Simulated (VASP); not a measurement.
# Ag: single point with PBEsol-based global hybrid with 25 % exact exchange

Ag:

```xyz
1
Lattice="-1.6196 1.6196 1.6196 1.6196 -1.6196 1.6196 1.6196 1.6196 -1.6196" Properties=species:S:1:pos:R:3 pbc="T T T"
Ag    0.0000    0.0000    0.0000
```

This isn't the form of Ag at room conditions, which is fcc.

```yaml
Program: VASP 6.6.1
Task: single point
Functional: PBEsol-based global hybrid with 25 % exact exchange
Potentials_or_basis: VASP PAW PBE potentials, release 64 (Ag)
Cutoff: 520 eV
k_mesh: 6 × 6 × 6
Occupations: fermi-dirac, width 0.05 eV
Spin: no spin polarisation
Dipole_correction: no
Grid_for_exact_exchange_PRECFOCK: Normal
Share_of_exact_exchange: 0.25
Further_INCAR_settings: ALGO = Normal; EDIFF = 1e-06; NBANDS = 12
```

The pressure is -0.2 GPa and the band gap on the k mesh is zero (an odd number of electrons rules out a gap without spin polarisation).

Levels at points of the mesh, in eV from the Fermi level:
| k point | band 1 | band 2 | band 3 | band 4 | band 5 | band 6 | band 7 | band 8 | band 9 | band 10 |
| --- | --- | --- | --- | --- | --- | --- | --- | --- | --- | --- |
| (0.00, 0.00, 0.00) | -9.41 | -6.90 | -6.90 | -6.90 | -5.50 | -5.50 | 19.16 | 19.16 | 19.16 | 25.72 |
| (0.50, 0.00, 0.00) | -8.42 | -7.74 | -5.52 | -5.32 | -4.27 | -0.62 | 4.93 | 14.44 | 15.85 | 21.42 |
| (0.50, 0.50, 0.50) | -8.47 | -8.47 | -4.56 | -4.56 | -4.56 | 7.82 | 7.82 | 7.82 | 14.48 | 14.66 |

It took 3.8 min on 1 thread of Intel(R) Xeon(R) Platinum 8488C (Sapphire Rapids), on a shared host, peak memory 0.15 GiB.

Caveat: the k points lie up to 0.46 Å⁻¹ apart, too coarse for converged energies and pressures of a metal; the PAW data sets were made with another functional, which shifts forces and pressure a little.
